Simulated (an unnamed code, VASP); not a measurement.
La3Si2F in VASP and in the unnamed code

File INCAR:

```
ALGO     = Normal         # electronic algorithm
EDIFF    = 1E-6           # SCF threshold, eV
EDIFFG   = -0.04          # ionic threshold
ENCUT    = 600            # plane-wave cutoff, eV
GGA      = PE             # functional
IBRION   = 2              # ionic algorithm
ISIF     = 3              # what is computed and relaxed
ISMEAR   = 0              # smearing method
LASPH    = True           # aspherical terms in the spheres
LCHARG   = False          # write CHGCAR
LREAL    = False          # projectors in reciprocal space
LWAVE    = False          # write WAVECAR
NELM     = 100            # most SCF steps
NSW      = 90             # ionic steps
PREC     = Accurate       # precision mode
SIGMA    = 0.1            # smearing width, eV
```

KPOINTS

```
k-points
0
Gamma
  3 3 4
```

Contents of POSCAR:

```
La3Si2F
1.0
    5.9144555600      0.0000000000      0.0000000000
   -2.9572277800      5.1220687600      0.0000000000
    0.0000000000      0.0000000000      4.5708082200
La Si F
3 2 1
Direct
    0.5000000000      0.0000000000      0.5000000000
    0.5000000000      0.5000000000      0.5000000000
    0.0000000000      0.5000000000      0.5000000000
    0.3333333300      0.6666666700      0.0000000000
    0.6666666700      0.3333333300      0.0000000000
    0.0000000000      0.0000000000      0.0000000000
```

Input for the unnamed code:

```yaml
crystal:
  lattice:
    - [5.91445556, 0.0, 0.0]
    - [-2.95722778, 5.12206876, 0.0]
    - [0.0, 0.0, 4.57080822]
  atoms:
    - { symbol: La, position: [0.5, 0.0, 0.5] }
    - { symbol: La, position: [0.5, 0.5, 0.5] }
    - { symbol: La, position: [0.0, 0.5, 0.5] }
    - { symbol: Si, position: [0.33333333, 0.66666667, 0.0] }
    - { symbol: Si, position: [0.66666667, 0.33333333, 0.0] }
    - { symbol: F, position: [0.0, 0.0, 0.0] }
basis:
  ecutwfc: 420
kpoints:
  mp_grid: { grid: [3, 3, 4] }
hamiltonian:
  xc: pbe
scf:
  occupations: { method: gaussian, width: 0.1 }
  lower_state_search: "off"
output:
  forces: true
  stress: true
  eigenvalues: true
relax:
  adjacent_minimum: "off"
  f_tol: 0.04
  max_steps: 70
  cell: { stress_tol: 0.4 }
```

Change from the starting cell: species swapped into the SmAl3Pd2 type (P6/mmm, No. 191).

Alike in both runs: task relaxation of cell and atoms; functional PBE; k mesh 3 × 3 × 4; occupations gaussian, width 0.1 eV; no spin polarisation.

|  | VASP | unnamed code |
| --- | --- | --- |
| version | VASP 6.6.1 | unnamed code |
| potentials or method | VASP PAW PBE potentials, release 64 (La, Si, F), cutoff 600 eV | scalar-relativistic, plane waves, PAW |
| valence electrons in the cell | 48 | 48 |

|  | VASP | unnamed code | unnamed code less VASP |
| --- | --- | --- | --- |
| gap on the k mesh at the Fermi level, each at its own relaxed structure (eV) | none | none | - |
| relaxed volume (Å³/atom) | 34.55 | 35.78 | +1.237 |
| relaxed cell length with the largest relative difference (Å) | 7.699 | 7.878 | +0.1789 |

A gap of «none» marks a metal or a gap that the smearing closes.

The k mesh is coarse, so the values compare programs but aren't converged. Neither program's run includes spin-orbit coupling. Noted on VASP's run: the volume moved by over 15 %.

Cost of the runs:

- unnamed code: 181 s of wall time on 1 thread of an AMD EPYC (Zen 3), started by `dft run input.yaml --threads 1 --pin off --max-ram 2560MiB --backend cpu --events-out ev --progress --plain --runs-dir out`.

Each time is that of a single run on a shared host, so it is rough. The unnamed code's time covers its whole relaxation, of 11 steps. The unnamed code was a development build. These times show the scale of the cost.
